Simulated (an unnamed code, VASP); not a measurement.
Al2O3 in VASP and in the unnamed code

File INCAR:

```
SYSTEM = Al2O3
PREC = Accurate
ENCUT = 520
EDIFF = 1E-6
ISMEAR = 0
SIGMA = 0.01
LREAL = .FALSE.
LASPH = .TRUE.
NELM = 100
ALGO = Normal
ISIF = 2
LWAVE = .FALSE.
LCHARG = .TRUE.
GGA = CA
LELF = .TRUE.
LVHAR = .TRUE.
NBANDS = 20
```

KPOINTS

```
Automatic mesh
0
G
  3 3 1
  0 0 0
```

Contents of POSCAR:

```
Al2O3
1.0
    2.8769559251      0.0000021609     -0.0003915904
   -1.4384760862      2.4949290019      0.0004773402
   -0.0012676045      0.0010523713      9.3243508293
Al O
2 3
Direct
    0.0174099511      0.0283861104      0.1497357017
    0.0039744690      0.0017890805      0.8510333502
    0.3514631042      0.6803290767      0.2202681742
    0.6645912349      0.3452093715      0.0013531810
    0.3340909546      0.6546847524      0.7757836811
```

Input for the unnamed code:

```yaml
crystal:
  lattice:
    - [2.8769559250522443, 2.16085861258071e-06, -0.00039159038394505406]
    - [-1.4384760861804435, 2.4949290018721046, 0.000477340232812936]
    - [-0.0012676044922719594, 0.0010523713163960652, 9.324350829312406]
  atoms:
    - { symbol: Al, position: [0.01740995106797984, 0.028386110398828077, 0.14973570170954592] }
    - { symbol: Al, position: [0.00397446895586378, 0.0017890805073888854, 0.8510333501965516] }
    - { symbol: O, position: [0.35146310420375576, 0.6803290766563973, 0.2202681741568865] }
    - { symbol: O, position: [0.664591234910638, 0.34520937152082615, 0.001353180963756229] }
    - { symbol: O, position: [0.3340909545803419, 0.6546847524273428, 0.7757836811076819] }
basis:
  ecutwfc: 530.0
kpoints:
  mp_grid:
    grid: [3, 3, 1]
hamiltonian:
  xc: lda
scf:
  max_iter: 150
  convergence:
    dr2_threshold: 1.0e-09
  occupations:
    method: fixed
output:
  forces: true
  stress: true
```

Alike in both runs: task single point; functional LDA; k mesh 3 × 3 × 1; no spin polarisation.

|  | VASP | unnamed code |
| --- | --- | --- |
| version | VASP 6.6.1 | unnamed code |
| potentials or method | VASP PAW LDA potentials, release 64 (Al, O), cutoff 520 eV | plane waves, PAW |
| occupations | gaussian, width 0.01 eV | fixed |
| valence electrons in the cell | 24 | 24 |

|  | VASP | unnamed code | unnamed code less VASP |
| --- | --- | --- | --- |
| pressure (GPa) | -5.4 | -6.0 | -0.60 |
| traceless stress, the component that is largest in VASP (GPa) | -1.76 | -1.90 | -0.143 |
| rms of the force components (eV/Å) | 0.449 | 0.444 | -0.0042 |

LDA's correlation is that of Perdew and Zunger in VASP and of Perdew and Wang (1992) in the unnamed code. Atom by atom the forces differ by 0.016 eV/Å (rms over components). The unnamed code's warnings: stress scf threshold loose.

The k mesh is coarse, so the values compare programs but aren't converged.
